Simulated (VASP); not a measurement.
Runs of VASP 6.6.1 on GaP. The structure is that of space group R-3m (No. 166), or close to it. The cells are those of the table. 

```tsv
cell	k mesh	smearing	gap on the mesh (eV)	pressure (GPa)	largest force (eV/Å)
a = 6.726, b = 6.735, c = 6.659 Å, angles 34.1, 34.0, 33.7°, 4 atoms	8 × 8 × 8	gaussian 0.02 eV	(b)	0.7	0.73
a = 6.811 Å, angles 33.2°, 4 atoms	3 × 3 × 3	gaussian 0.02 eV	1.09	0.7	0.08
a = 6.811 Å, angles 33.2°, 4 atoms	6 × 6 × 6	gaussian 0.1 eV	0.84	0.0	0.05
a = 6.811 Å, angles 33.2°, 4 atoms	1 × 1 × 1	gaussian 0.02 eV	0.82	25.0	(a)
a = 6.811 Å, angles 33.2°, 4 atoms	6 × 6 × 6	gaussian 0.02 eV	0.84	0.0	0.05
a = 6.815 Å, angles 33.1°, 4 atoms	12 × 12 × 12	gaussian 0.02 eV	0.81	0.0	0.04
```

Alike in all rows: task single point; level PBE; potentials or basis VASP PAW PBE potentials, release 64 (Ga_d, P); no spin polarisation; cutoff (eV) 520.

Question: Fill in the values left out.

Answer: (a) 3.25; (b) 0.78.

Caveats: some runs use coarse meshes; forces of over 1 eV/Å act on the atoms, so gaps and moduli don't describe the material at rest (some runs).

A k mesh can miss the band edges, and the runs leave out spin-orbit coupling on Ga.

Run times: 6 timed runs behind this (PBE single point; inputs of 4 atoms) took 12 s to 37 min of wall time each (median 2 min), on one MPI rank of Intel Xeon 6975P-C (Granite Rapids) or Intel Xeon 8259CL. Launch command of the longest: `mpirun -np 1 vasp_std > vasp.out`. The hosts were shared with other jobs.
